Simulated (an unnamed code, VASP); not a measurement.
## ZrB in VASP and in the unnamed code

```
Zr B
1.0
     2.43110    2.43110    0.00000
    -2.43110    2.43110    0.00000
     0.00000    0.00000    4.76496
Zr B
2 2
Direct
  0.00000 0.00000 0.00000
  0.50000 0.50000 0.50000
  0.50000 0.50000 0.00000
  0.00000 0.00000 0.50000
```

Change from the starting cell: strain along c alone, the other axes held, atoms relaxed: -2.0 %.

Alike in both runs: task single point; functional PBEsol; k mesh 16 × 16 × 12; occupations gaussian, width 0.1 eV; no spin polarisation.

|  | VASP | unnamed code |
| --- | --- | --- |
| version | VASP 6.6.1 | unnamed code |
| potentials or method | VASP PAW PBE potentials, release 64 (Zr_sv, B), cutoff 520 eV | scalar-relativistic, plane waves, PAW |
| valence electrons in the cell | 30 | 30 |

|  | VASP | unnamed code | unnamed code less VASP |
| --- | --- | --- | --- |
| gap on the k mesh at the Fermi level (eV) | none | none | - |
| pressure (GPa) | 3.9 | 3.7 | -0.22 |
| traceless stress, the component that is largest in VASP (GPa) | 4.62 | 4.61 | -0.016 |

VASP's potentials were made for PBE, not for PBEsol. A gap of «none» marks a metal or a gap that the smearing closes. The functional is the same, so the differences come from potentials, cutoffs and numerics.

Cost of the runs:

- unnamed code: 12 s of wall time on 1 thread of an Arm Neoverse V2, started by `dft run input.yaml --threads 1 --pin off --max-ram 2560MiB --backend cpu --events-out ev --progress --plain --runs-dir out`.

Each run was timed once on a shared host, so it is rough. A time includes anything else that the run computed. The unnamed code was a development build.
